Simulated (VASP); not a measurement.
Runs of VASP 6.6.1 on Pt. The structure is that of space group P6_3/mmc (No. 194), or close to it. The cells are those of the table. This isn't the form of Pt at room conditions, which is fcc.

| fixed moment (μB) | cell | pressure (GPa) | moment (μB) |
| --- | --- | --- | --- |
| 0.4 | a = 2.748, b = 2.748, c = 4.746 Å, angles 90.0, 90.0, 120.0°, 2 atoms | -11.9 | 0.40 |
| 0.5 | a = 2.708, b = 2.708, c = 4.677 Å, angles 90.0, 90.0, 120.0°, 2 atoms | (b) | 0.50 |
| 0.1 | a = 2.708, b = 2.708, c = 4.677 Å, angles 90.0, 90.0, 120.0°, 2 atoms | (a) | 0.10 |
| 0.2 | a = 2.825, b = 2.825, c = 4.878 Å, angles 90.0, 90.0, 120.0°, 2 atoms | -27.4 | 0.20 |
| 0.2 | a = 2.787, b = 2.787, c = 4.813 Å, angles 90.0, 90.0, 120.0°, 2 atoms | -20.9 | 0.20 |

Alike in all rows: task single point; level LDA; potentials or basis VASP PAW LDA potentials, release 64 (Pt_sv_GW); spin collinear; k mesh 21 × 21 × 10; cutoff (eV) 570; smearing gaussian 0.15 eV.

**Question.** Fill in the values left out.

**Answer.** (a) -0.2; (b) 0.1.

Caveats: the total moment is fixed, so each spin has its own Fermi level and the state may be an excited one; the cell stands under tension (at least some runs).

Timing: 5 timed runs behind this (LDA single point; inputs of 2 atoms) took 3.1 to 6.2 min of wall time each (median 5.5 min), on one MPI rank of various AMD EPYC and Intel Xeon processors. Launch command: `mpirun -np 1 vasp_std > vasp.out`. The hosts were shared with other jobs, which can slow a run.
